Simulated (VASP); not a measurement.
Crystal: SrCl2.

```
Sr Cl
1.0
     0.00000    3.48550    3.48550
     3.48550    0.00000    3.48550
     3.48550    3.48550    0.00000
Sr Cl
1 2
Direct
  0.00000 0.00000 0.00000
  0.25000 0.25000 0.25000
  0.75000 0.75000 0.75000
```

Program: VASP 6.6.1. Alike in all runs: task single point; level PBE; potentials or basis VASP PAW PBE potentials, release 64 (Sr_sv, Cl); cell as given; cutoff (eV) 500.

Task: Order these runs on this cell by their band gap on the k mesh, lowest first.
A. spin collinear; k mesh 4 × 4 × 4; smearing fermi-dirac 0.025852 eV
B. spin collinear, zero start; k mesh 2 × 4 × 1, shifted; smearing gaussian 0.1 eV
C. spin off; k mesh 4 × 4 × 4, shifted; smearing gaussian 0.1 eV

Result: A (5.35 eV), C (5.82 eV), B (6.13 eV).

Caveats: some runs use coarse meshes; a shifted mesh leaves out Γ, where band edges can lie (at least some runs).

A k mesh can miss the band edges.

Run times: 3 timed runs behind this (PBE single point; inputs of 3 atoms) took 75 s to 4.3 min of wall time each, on one MPI rank of Intel Xeon 8259CL. Launch command: `mpirun -np 1 vasp_std > vasp.out`. The hosts were shared with other jobs.
